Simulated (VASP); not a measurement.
# C (Fd-3m) in VASP: vibrations by perturbation theory with PBE

Aim: the vibrations by perturbation theory of C with PBE.

Program: VASP 6.6.1. These are calculated values, not measurements. Logs are shortened: lines on timing, memory, paths and dates and some standing lists are left out, and cuts for length are marked.

## (1) The cell of the first run

It takes space group Fd-3m (No. 227, cubic). The conventional cell has a = 3.572 Å, b = 3.572 Å, c = 3.572 Å, α = 90.00°, β = 90.00°, γ = 90.00°. Within 2.1 Å of C (site symmetry -43m) lie 4 C at 1.55 Å.

## (2) Vibrations by perturbation theory, PBE

The input, INCAR:

```
ALGO = Normal
EDIFF = 1E-8
ENCUT = 600
GGA = PE
GGA_COMPAT = F
IBRION = 8
ISIF = 2
ISMEAR = -1
LASPH = T
LCHARG = T
LREAL = F
LWAVE = F
NELM = 120
NSW = 1
PREC = Accurate
SIGMA = 0.1
```

The input, KPOINTS:

```
k-points
0
Gamma
  4 4 4
```

The input, POSCAR:

```
C
1.0
    0.0000000000      1.7860700000      1.7860700000
    1.7860700000      0.0000000000      1.7860700000
    1.7860700000      1.7860700000      0.0000000000
C
2
Direct
    0.0000000000      0.0000000000      0.0000000000
    0.2500000000      0.2500000000      0.2500000000
```

Potentials or basis: VASP PAW PBE potentials, release 64 (C).

Launch:

```console
cat potpaw_PBE.64/C/POTCAR > POTCAR
mpirun -np 1 vasp_std > vasp.out
```

OUTCAR:

```text
EDIFF = 1E-8
   ENCUT = 600
   GGA = PE
   IBRION = 8
   ISIF = 2
   ISMEAR = -1
   LASPH = T
   LREAL = F
   NELM = 120
   NSW = 1
   PREC = Accurate

 ion  position               nearest neighbor table
   1  0.000  0.000  0.000-   2 1.55   2 1.55   2 1.55   2 1.55
   2  0.250  0.250  0.250-   1 1.55   1 1.55   1 1.55   1 1.55

  LATTYP: Found a face centered cubic cell.
 ALAT       =     3.5721400000

  Lattice vectors:

 A1 = (   0.0000000000,   1.7860700000,   1.7860700000)
 A2 = (   1.7860700000,   0.0000000000,   1.7860700000)
 A3 = (   1.7860700000,   1.7860700000,   0.0000000000)

Analysis of symmetry for initial positions (statically):
=====================================================================
 Subroutine PRICEL returns:
 Original cell was already a primitive cell.

 Routine SETGRP: Setting up the symmetry group for a
 face centered cubic supercell.

 Subroutine GETGRP returns: Found 48 space group operations
 (whereof 24 operations were pure point group operations)
 out of a pool of 48 trial point group operations.

The static configuration has the point symmetry T_d .
 The point group associated with its full space group is O_h .

Analysis of symmetry for dynamics (positions and initial velocities):
=====================================================================
 Subroutine PRICEL returns:
 Original cell was already a primitive cell.

 Routine SETGRP: Setting up the symmetry group for a
 face centered cubic supercell.

 Subroutine GETGRP returns: Found 48 space group operations
 (whereof 24 operations were pure point group operations)
 out of a pool of 48 trial point group operations.

The dynamic configuration has the point symmetry T_d .
 The point group associated with its full space group is O_h .

 Subroutine INISYM returns: Found 48 space group operations
 (whereof 24 operations are pure point group operations),
 and found     1 'primitive' translations

----------------------------------------------------------------------------------------

                                     Primitive cell

  volume of cell :      11.3953

  direct lattice vectors                    reciprocal lattice vectors
     0.000000000  1.786070000  1.786070000    -0.279944235  0.279944235  0.279944235
     1.786070000  0.000000000  1.786070000     0.279944235 -0.279944235  0.279944235
     1.786070000  1.786070000  0.000000000     0.279944235  0.279944235 -0.279944235

  length of vectors
     2.525884417  2.525884417  2.525884417     0.484877638  0.484877638  0.484877638

  position of ions in fractional coordinates (direct lattice)
     0.000000000  0.000000000  0.000000000
     0.250000000  0.250000000  0.250000000

  ion indices of the primitive-cell ions
   primitive index   ion index
                 1           1
                 2           2

----------------------------------------------------------------------------------------

 KPOINTS: k-points

Automatic generation of k-mesh.
 Grid dimensions read from file:
 generate k-points for:    4    4    4

 Generating k-lattice:

  Cartesian coordinates                     Fractional coordinates (reciprocal lattice)
    -0.069986059  0.069986059  0.069986059     0.250000000  0.000000000  0.000000000
     0.069986059 -0.069986059  0.069986059     0.000000000  0.250000000  0.000000000
     0.069986059  0.069986059 -0.069986059     0.000000000  0.000000000  0.250000000

  Length of vectors
     0.121219410  0.121219410  0.121219410

[... 55 lines left out ...]
     AMIX     =   0.40;   BMIX     =  1.00
     AMIX_MAG =   1.60;   BMIX_MAG =  1.00
  volume/ion in A,a.u.               =       5.70        38.45
  Fermi-wavevector in a.u.,A,eV,Ry     =   1.455000  2.749551 28.803877  2.117025
  Thomas-Fermi vector in A             =   2.572086
   LORBIT       =      0    0 simple, 1 ext, 2 COOP (PROOUT), +10 PAW based schemes
   GGA     = PE    functional components
   LHFCALC =     F    Hartree Fock is set to
   AEXX    =    0.0000 exact exchange contribution
   IVDW    =     0    specifies the selected vdW correction
   LEPSILON=     F    determine dielectric tensor
   LRPA    =     F    only Hartree local field effects (RPA)
 non-spin polarized calculation
  energy-cutoff  :      600.00
  volume of cell :       11.40
 maximum number of plane-waves:       392
   NGX =  9   NGY =  9   NGZ =  9

--------------------------------------- Ionic step        1  -------------------------------------------

 number of electron       7.9999999 magnetization

 Free energy of the ion-electron system (eV)
  ---------------------------------------------------
  ext. energy  EPLUGINS =         0.00000000
  ---------------------------------------------------
  free energy    TOTEN  =       -18.05787311 eV

  energy without entropy =      -18.05787311  energy(sigma->0) =      -18.05787311

 E-fermi :  11.8293     XC(G=0): -13.2142

 val. band max:        9.6958378755   @ k =   0.0000   0.0000   0.0000
 cond. band min:      14.1165915827   @ k =   0.2500   0.2500   0.0000
 fundamental gap:      4.4207537072
 Fermi energy:        11.8292751425

 k-point     1 :       0.0000    0.0000    0.0000
  band No.  band energies     occupation
      1     -11.7326      2.00000
      2       9.6958      2.00000
      3       9.6958      2.00000
      4       9.6958      2.00000
      5      15.2652      0.00000
      6      15.2652      0.00000
      7      15.2652      0.00000
      8      22.9235      0.00000
[... 67 lines left out ...]
 k-point     8 :      -0.2500    0.5000    0.2500
  band No.  band energies     occupation
      1      -2.2599      2.00000
      2      -2.2599      2.00000
      3       1.4014      2.00000
      4       1.4014      2.00000
      5      20.2873      0.00000
      6      20.2873      0.00000
      7      21.9505      0.00000
      8      21.9505      0.00000

------------------------ aborting loop because EDIFF is reached ----------------------------------------

  FORCE on cell =-STRESS in cart. coord.  units (eV):
  Direction    XX          YY          ZZ          XY          YZ          ZX
  --------------------------------------------------------------------------------------
  -------------------------------------------------------------------------------------
  Total        0.0647817      0.0647817      0.0647817     -0.0000000     -0.0000000      0.0000000
  in kB        9.1083013      9.1083013      9.1083013     -0.0000000     -0.0000000      0.0000000
  external PRESSURE =       9.1083013 kB  Pullay stress =       0.0000000 kB

 VOLUME and BASIS-vectors are now :
 -----------------------------------------------------------------------------
  energy-cutoff  :      600.00
  volume of cell :       11.40
      direct lattice vectors                 reciprocal lattice vectors
     0.000000000  1.786070000  1.786070000    -0.279944235  0.279944235  0.279944235
     1.786070000  0.000000000  1.786070000     0.279944235 -0.279944235  0.279944235
     1.786070000  1.786070000  0.000000000     0.279944235  0.279944235 -0.279944235

 POSITION                                       TOTAL-FORCE (eV/Angst)
 -----------------------------------------------------------------------------------
      0.00000      0.00000      0.00000         0.000000      0.000000      0.000000
      0.89304      0.89304      0.89304        -0.000000     -0.000000     -0.000000
 -----------------------------------------------------------------------------------
    total drift:                                0.000000      0.000000      0.000000

  FREE ENERGIE OF THE ION-ELECTRON SYSTEM (eV)
  ---------------------------------------------------
  free  energy   TOTEN  =       -18.0578731070 eV

  energy  without entropy=      -18.0578731068  energy(sigma->0) =      -18.05787311

[... ionic steps 2 to 3 ...]

--------------------------------------- Ionic step        4  -------------------------------------------

 Free energy of the ion-electron system (eV)
  ---------------------------------------------------
  ---------------------------------------------------
  free energy    TOTEN  =        -0.11234033 eV

  energy without entropy =       -0.11234033

------------------------ aborting loop because EDIFF is reached ----------------------------------------

 INTERNAL STRAIN TENSOR  FOR ION    1  DIRECTION 1   (eV/Angst):
 -----------------------------------------------------------------------------
     0.06613  0.00000  0.00000
    -0.00000 -0.03250  2.72289
     0.00000  2.72289 -0.03250

 INTERNAL STRAIN TENSOR FOR ION    2 for displacements in x,y,z  (eV/Angst):
          X           Y           Z          XY          YZ          ZX
  --------------------------------------------------------------------------------
  x     0.00000     0.00000     0.00000     0.00000    -2.72289     0.00000
  y     0.00000     0.00000     0.00000     0.00000     0.00000    -2.72289
  z     0.00000     0.00000     0.00000    -2.72289     0.00000     0.00000

 SECOND DERIVATIVES (NOT SYMMETRIZED)
 ------------------------------------
               1X          1Y          1Z          2X          2Y          2Z
  1X   -38.471769    0.000000    0.000000   38.471769    0.000000    0.000000
  1Y     0.000000  -38.471769    0.000000    0.000000   38.471769    0.000000
  1Z     0.000000    0.000000  -38.471769    0.000000    0.000000   38.471769
  2X    38.471769    0.000000    0.000000  -38.471769    0.000000    0.000000
  2Y     0.000000   38.471769    0.000000    0.000000  -38.471769    0.000000
  2Z     0.000000    0.000000   38.471769    0.000000    0.000000  -38.471769

 Eigenvectors and eigenvalues of the dynamical matrix
 ----------------------------------------------------

   1 f  =   39.568284 THz   248.614861 2PiTHz 1319.855887 cm-1   163.641200 meV
             X         Y         Z           dx          dy          dz
      0.000000  0.000000  0.000000     0.000000   -0.707107    0.000000
      0.893035  0.893035  0.893035     0.000000    0.707107    0.000000
[... 21 lines left out ...]
   6 f  =    0.000000 THz     0.000000 2PiTHz    0.000000 cm-1     0.000000 meV
             X         Y         Z           dx          dy          dz
      0.000000  0.000000  0.000000     0.000000    0.000000    0.707107
      0.893035  0.893035  0.893035     0.000000    0.000000    0.707107

--------------------------------------------------------------------------------------------------------

 ELASTIC MODULI CONTR FROM IONIC RELAXATION (kBar)
 Direction    XX          YY          ZZ          XY          YZ          ZX
 --------------------------------------------------------------------------------
 XX           0.0000      0.0000      0.0000      0.0000      0.0000      0.0000
 YY           0.0000      0.0000      0.0000      0.0000      0.0000      0.0000
 ZZ           0.0000      0.0000      0.0000      0.0000      0.0000      0.0000
 XY           0.0000      0.0000      0.0000    -27.0959      0.0000      0.0000
 YZ           0.0000      0.0000      0.0000      0.0000    -27.0959      0.0000
 ZX           0.0000      0.0000      0.0000      0.0000      0.0000    -27.0959
 --------------------------------------------------------------------------------
```

It took 7.2 s on 1 thread of AMD EPYC (Zen 3), shared host; peak memory 0.09 GiB.

What came out:

```yaml
Highest_phonon_frequency_at_Γ: 1320 cm⁻¹
```

Phonon frequencies in cm⁻¹ (negative: imaginary):
| q point | frequencies |
| --- | --- |
| (0.000, 0.000, 0.000) | 0 0 0 1320 1320 1320 |

Caveat: the k points lie up to 0.76 Å⁻¹ apart.
